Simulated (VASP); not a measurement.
# Sr (P6/mmm) in VASP: notebook

Runs on Sr. Level: PBEsol. Tasks: single point.

Everything below comes from runs of VASP 6.6.1. Logs are shortened: lines on timing, memory, paths and dates and some standing lists are left out, and cuts for length are marked.

**1. The cell of the first run**

The structure is hexagonal, space group P6/mmm (No. 191). Conventional cell: a = 3.965 Å, b = 3.965 Å, c = 3.699 Å, α = 90.00°, β = 90.00°, γ = 120.00°. Within 4.9 Å of Sr (site symmetry 6/mmm) lie 8 Sr at 3.70 to 3.97 Å.

This isn't the form of Sr at room conditions, which is fcc.

**2. Single point, PBEsol**

Input file INCAR:

```
SYSTEM = Sr
ALGO     = Normal         ! electronic algorithm
EDIFF    = 1E-6           ! SCF threshold, eV
ENCUT    = 520            ! plane-wave cutoff, eV
GGA      = PS             ! functional
ISIF     = 2              ! what is computed and relaxed
ISMEAR   = -1             ! smearing method
LASPH    = .TRUE.         ! aspherical terms in the spheres
LCHARG   = .FALSE.        ! write CHGCAR
LREAL    = .FALSE.        ! projectors in reciprocal space
LWAVE    = .FALSE.        ! write WAVECAR
NBANDS   = 11             ! bands
NELM     = 80             ! most SCF steps
PREC     = Accurate       ! precision mode
SIGMA    = 0.05           ! smearing width, eV
```

Input file KPOINTS:

```
k-points
0
G
  11 11 10
  0 0 0
```

Input file POSCAR:

```
Sr
1.0
    3.9653121336      0.0000000000      0.0000000000
   -1.9826560668      3.4340610416      0.0000000000
    0.0000000000      0.0000000000      3.6987783915
Sr
1
Direct
    0.0000000000      0.0000000000      0.0000000000
```

Potentials or basis: VASP PAW PBE potentials, release 64 (Sr_sv).

The run is started by

```
> cat potpaw_PBE.64/Sr_sv/POTCAR > POTCAR
> mpirun -np 1 vasp_std > vasp.out
```

OUTCAR:

```text
SYSTEM = Sr
   EDIFF = 1E-6
   ENCUT = 520
   GGA = PS
   ISIF = 2
   ISMEAR = -1
   LASPH = .TRUE.
   LREAL = .FALSE.
   NELM = 80
   PREC = Accurate

 ion  position               nearest neighbor table
   1  0.000  0.000  0.000-

  LATTYP: Found a hexagonal cell.
 ALAT       =     3.9653121336
 C/A-ratio  =     0.9327836667

  Lattice vectors:

 A1 = (   3.9653121336,   0.0000000000,   0.0000000000)
 A2 = (  -1.9826560668,   3.4340610416,   0.0000000000)
 A3 = (   0.0000000000,   0.0000000000,   3.6987783915)

Analysis of symmetry for initial positions (statically):
=====================================================================
 Subroutine PRICEL returns:
 Original cell was already a primitive cell.

 Routine SETGRP: Setting up the symmetry group for a
 hexagonal supercell.

 Subroutine GETGRP returns: Found 24 space group operations
 (whereof 24 operations were pure point group operations)
 out of a pool of 24 trial point group operations.

The static configuration has the point symmetry D_6h.

Analysis of symmetry for dynamics (positions and initial velocities):
=====================================================================
 Subroutine PRICEL returns:
 Original cell was already a primitive cell.

 Routine SETGRP: Setting up the symmetry group for a
 hexagonal supercell.

 Subroutine GETGRP returns: Found 24 space group operations
 (whereof 24 operations were pure point group operations)
 out of a pool of 24 trial point group operations.

The dynamic configuration has the point symmetry D_6h.

 Subroutine INISYM returns: Found 24 space group operations
 (whereof 24 operations are pure point group operations),
 and found     1 'primitive' translations

----------------------------------------------------------------------------------------

                                     Primitive cell

  volume of cell :      50.3667

  direct lattice vectors                    reciprocal lattice vectors
     3.965312134  0.000000000  0.000000000     0.252186957  0.145600207  0.000000000
    -1.982656067  3.434061042  0.000000000     0.000000000  0.291200415  0.000000000
     0.000000000  0.000000000  3.698778391     0.000000000  0.000000000  0.270359533

  length of vectors
     3.965312134  3.965312134  3.698778391     0.291200415  0.291200415  0.270359533

  position of ions in fractional coordinates (direct lattice)
     0.000000000  0.000000000  0.000000000

  ion indices of the primitive-cell ions
   primitive index   ion index
                 1           1

----------------------------------------------------------------------------------------

 KPOINTS: k-points

Automatic generation of k-mesh.
 Grid dimensions read from file:
 generate k-points for:   11   11   10

 Generating k-lattice:

  Cartesian coordinates                     Fractional coordinates (reciprocal lattice)
     0.022926087  0.013236382  0.000000000     0.090909091 -0.000000000  0.000000000
     0.000000000  0.026472765  0.000000000     0.000000000  0.090909091  0.000000000
     0.000000000  0.000000000  0.027035953     0.000000000  0.000000000  0.100000000

  Length of vectors
     0.026472765  0.026472765  0.027035953

  Shift w.r.t. Gamma in fractional coordinates (k-lattice)
     0.000000000  0.000000000  0.000000000

 Subroutine IBZKPT returns following result:
 ===========================================

 Found     96 irreducible k-points:

 Following reciprocal coordinates:
            Coordinates               Weight
  0.000000  0.000000  0.000000      1.000000
  0.090909  0.000000  0.000000      6.000000
  0.181818  0.000000  0.000000      6.000000
  0.272727  0.000000  0.000000      6.000000
  0.363636  0.000000  0.000000      6.000000
  0.454545  0.000000  0.000000      6.000000
[... 16 lines left out ...]
  0.090909  0.090909  0.100000     12.000000
  0.181818  0.090909  0.100000     24.000000
 [... further k-points ...]
   k-points           NKPTS =     96   k-points in BZ     NKDIM =     96   number of bands    NBANDS=     11
   number of dos      NEDOS =    301   number of ions     NIONS =      1
   total plane-waves  NPLWV =  25200
   dimension x,y,z NGX =    30 NGY =   30 NGZ =   28
   dimension x,y,z NGXF=    60 NGYF=   60 NGZF=   56
   ions per type =               1
   NGX,Y,Z   is equivalent  to a cutoff of  12.58, 12.58, 12.58 a.u.
   NGXF,Y,Z  is equivalent  to a cutoff of  25.16, 25.16, 25.17 a.u.
 SYSTEM =  Sr
   PREC   = accura    normal or accurate (medium, high low for compatibility)
   ISTART =      0    job   : 0-new  1-cont  2-samecut
   ICHARG =      2    charge: 1-file 2-atom 10-const
   ISPIN  =      1    spin polarized calculation?
   LNONCOLLINEAR =      F non collinear calculations
   LSORBIT =      F    spin-orbit coupling
   LASPH  =      T    aspherical Exc in radial PAW
   ENCUT  =  520.0 eV  38.22 Ry    6.18 a.u.   7.37  7.37  6.88*2*pi/ulx,y,z
   NELM   =     80;   NELMIN=  2; NELMDL= -5     # of ELM steps
   EDIFF  = 0.1E-05   stopping-criterion for ELM
   LREAL  =      F    real-space projection
   EDIFFG = 0.1E-04   stopping-criterion for IOM
   NSW    =      0    number of steps for IOM
   IBRION =     -1    ionic relax: 0-MD 1-quasi-New 2-CG
   NFREE  =      0    steps in history (QN), initial steepest desc. (CG)
   ISIF   =      2    stress and relaxation
   ISYM   =      2    0-nonsym 1-usesym 2-fastsym
   POTIM  = 0.5000    time-step for ionic-motion
   TEBEG  =    0.0;   TEEND  =   0.0 temperature during run
   PSTRESS=    0.0 pullay stress
   NELECT =      10.0000    total number of electrons
   NUPDOWN=      -1.0000    fix difference up-down
   EMIN   =  10.00;   EMAX   =-10.00  energy-range for DOS
   EFERMI =   0.00;   METHOD = LEGACY
   ISMEAR =    -1;   SIGMA  =   0.05  broadening in eV -4-tet -1-fermi 0-gaus
   EFERMI_NEDOS =   21; number of points for ismear=-14 and -15
   IALGO  =     38    algorithm
   IMIX   =      4    mixing-type and parameters
     AMIX     =   0.40;   BMIX     =  1.00
     AMIX_MAG =   1.60;   BMIX_MAG =  1.00
  volume/ion in A,a.u.               =      50.37       339.89
  Fermi-wavevector in a.u.,A,eV,Ry     =   0.955052  1.804786 12.410200  0.912124
  Thomas-Fermi vector in A             =   2.083854
   LORBIT       =      0    0 simple, 1 ext, 2 COOP (PROOUT), +10 PAW based schemes
   GGA     = PS    functional components
   LHFCALC =     F    Hartree Fock is set to
   AEXX    =    0.0000 exact exchange contribution
   IVDW    =     0    specifies the selected vdW correction
   LEPSILON=     F    determine dielectric tensor
   LRPA    =     F    only Hartree local field effects (RPA)
 non-spin polarized calculation
  energy-cutoff  :      520.00
  volume of cell :       50.37
 maximum number of plane-waves:      1382
 NGX is ok and might be reduce to    30

 number of electron      10.0000000 magnetization

 Free energy of the ion-electron system (eV)
  ---------------------------------------------------
  ext. energy  EPLUGINS =         0.00000000
  ---------------------------------------------------
  free energy    TOTEN  =        -1.62358338 eV

  energy without entropy =       -1.61714682  energy(sigma->0) =       -1.62036510

 E-fermi :   1.6997     XC(G=0):  -7.7014

 val. band max:        1.6943960555   @ k =   0.4545   0.0909   0.3000
 cond. band min:       1.7314086239   @ k =   0.4545   0.0909   0.2000
 fundamental gap:      0.0370125684
 Fermi energy:         1.6996830641

 k-point     1 :       0.0000    0.0000    0.0000
  band No.  band energies     occupation
      1     -34.7672      2.00000
      2     -16.6300      2.00000
      3     -16.6300      2.00000
      4     -16.5851      2.00000
      5      -1.9513      2.00000
      6       2.4538      0.00000
      7       4.1416      0.00000
      8       4.1416      0.00000
      9       7.2208      0.00000
     10       7.2208      0.00000
     11       9.2826      0.00000

 k-point     2 :       0.0909    0.0000    0.0000
  band No.  band energies     occupation
      1     -34.7651      2.00000
      2     -16.6564      2.00000
      3     -16.6360      2.00000
      4     -16.5824      2.00000
      5      -1.8084      2.00000
      6       2.5135      0.00000
      7       3.8776      0.00000
      8       4.2813      0.00000
      9       6.9048      0.00000
     10       7.1846      0.00000
     11       9.7370      0.00000

 k-point     3 :       0.1818    0.0000    0.0000
  band No.  band energies     occupation
      1     -34.7597      2.00000
      2     -16.7261      2.00000
      3     -16.6520      2.00000
      4     -16.5752      2.00000
      5      -1.3994      2.00000
      6       2.6617      0.00000
      7       3.3144      0.00000
      8       4.6918      0.00000
      9       6.3243      0.00000
     10       7.0901      0.00000
     11       9.9362      0.00000

 k-point     4 :       0.2727    0.0000    0.0000
  band No.  band energies     occupation
      1     -34.7525      2.00000
      2     -16.8154      2.00000
      3     -16.6728      2.00000
      4     -16.5656      2.00000
      5      -0.7839      2.00000
      6       2.6638      0.00000
      7       2.8943      0.00000
      8       5.3455      0.00000
      9       5.7981      0.00000
     10       6.9720      0.00000
     11       8.8928      0.00000
[... 239 lines left out ...]
 k-point    22 :       0.4545    0.0000    0.1000
  band No.  band energies     occupation
      1     -34.7393      2.00000
      2     -16.9374      2.00000
      3     -16.6991      2.00000
      4     -16.5901      2.00000
      5       0.6427      2.00000
      6       1.9393      0.01645
      7       2.8981      0.00000
      8       5.0975      0.00000
      9       6.2991      0.00000
     10       7.1578      0.00000
     11       8.1674      0.00000

 k-point    23 :       0.0909    0.0909    0.1000
  band No.  band energies     occupation
      1     -34.7586      2.00000
      2     -16.6990      2.00000
      3     -16.6450      2.00000
      4     -16.6176      2.00000
      5      -1.3921      2.00000
      6       2.7139      0.00000
      7       3.5270      0.00000
      8       4.5946      0.00000
      9       6.1261      0.00000
     10       6.7858      0.00000
     11      10.0943      0.00000

 k-point    24 :       0.1818    0.0909    0.1000
  band No.  band energies     occupation
      1     -34.7523      2.00000
      2     -16.7740      2.00000
      3     -16.6673      2.00000
      4     -16.6087      2.00000
      5      -0.8809      2.00000
      6       2.8704      0.00000
      7       3.0162      0.00000
      8       5.0441      0.00000
      9       5.6740      0.00000
     10       6.6175      0.00000
     11       9.7471      0.00000

 [... further k-points ...]

------------------------ aborting loop because EDIFF is reached ----------------------------------------

  FORCE on cell =-STRESS in cart. coord.  units (eV):
  Direction    XX          YY          ZZ          XY          YZ          ZX
  --------------------------------------------------------------------------------------
  -------------------------------------------------------------------------------------
  Total        0.1020305      0.1020305      0.0984204      0.0000000      0.0000000      0.0000000
  in kB        3.2456147      3.2456147      3.1307753      0.0000000      0.0000000      0.0000000
  external PRESSURE =       3.2073349 kB  Pullay stress =       0.0000000 kB

 VOLUME and BASIS-vectors are now :
 -----------------------------------------------------------------------------
  energy-cutoff  :      520.00
  volume of cell :       50.37
      direct lattice vectors                 reciprocal lattice vectors
     3.965312134  0.000000000  0.000000000     0.252186957  0.145600207  0.000000000
    -1.982656067  3.434061042  0.000000000     0.000000000  0.291200415  0.000000000
     0.000000000  0.000000000  3.698778391     0.000000000  0.000000000  0.270359533

 POSITION                                       TOTAL-FORCE (eV/Angst)
 -----------------------------------------------------------------------------------
      0.00000      0.00000      0.00000        -0.000000      0.000000      0.000000
 -----------------------------------------------------------------------------------
    total drift:                                0.000000      0.000000     -0.000000

  FREE ENERGIE OF THE ION-ELECTRON SYSTEM (eV)
  ---------------------------------------------------
  free  energy   TOTEN  =        -1.6235833849 eV

  energy  without entropy=       -1.6171468230  energy(sigma->0) =       -1.62036510
```

It took 42 s on 1 thread of Oxide Virtual Turin-like, shared host; peak memory 0.16 GiB.

Results:

```
Free energy            : -1.6236 eV
Pressure               : 0.3 GPa
Band gap on the k mesh : zero (bands 5 and 6 overlap by 0.45 eV)
```

Caveat: the PAW data sets were made with another functional, which shifts forces and pressure a little.

**3. Single point, PBEsol**

Input file INCAR:

```
PREC     = Accurate       # precision mode
ENCUT    = 520            # plane-wave cutoff, eV
EDIFF    = 1E-7           # SCF threshold, eV
ISMEAR   = -1             # smearing method
SIGMA    = 0.05           # smearing width, eV
LREAL    = False          # projectors in reciprocal space
LASPH    = True           # aspherical terms in the spheres
NELM     = 60             # most SCF steps
ALGO     = Normal         # electronic algorithm
ISIF     = 2              # what is computed and relaxed
LWAVE    = False          # write WAVECAR
LCHARG   = False          # write CHGCAR
GGA      = PS             # functional
NBANDS   = 11             # bands
```

Input file KPOINTS:

```
regular mesh
0
Gamma
  11 11 10
```

Changes to POSCAR since step 2:

```diff
@@ -4,3 +4,3 @@
    -1.9826560668      3.4340610416      0.0000000000
-    0.0000000000      0.0000000000      3.6987783915
+    0.0000000000      0.0000000000      3.6987783916
 Sr
```

Potentials or basis: VASP PAW PBE potentials, release 64 (Sr_sv).

The run is started by

```
> cat potpaw_PBE.64/Sr_sv/POTCAR > POTCAR
> mpirun -np 1 vasp_std > vasp.out
```

Wall time 50 s (1 thread of Oxide Virtual Turin-like, shared host); peak memory 0.16 GiB.

Results (log left out):

| Quantity | Value |
| --- | --- |
| Free energy | -1.6236 eV |
| Pressure | 0.3 GPa |
| Band gap on the k mesh | zero (bands 5 and 6 overlap by 0.45 eV) |

Levels at points of the mesh, in eV from the Fermi level:
| k point | band 3 | band 4 | band 5 | band 6 | band 7 | band 8 |
| --- | --- | --- | --- | --- | --- | --- |
| (0.00, 0.00, 0.00) | -18.33 | -18.29 | -3.65 | 0.75 | 2.44 | 2.44 |
| (0.00, 0.00, 0.50) | -18.29 | -18.29 | -1.34 | -0.11 | 3.01 | 3.01 |

Caveat: the PAW data sets were made with another functional, which shifts forces and pressure a little.

The gap in the log of VASP goes by the Fermi energy; the results here count the filled bands.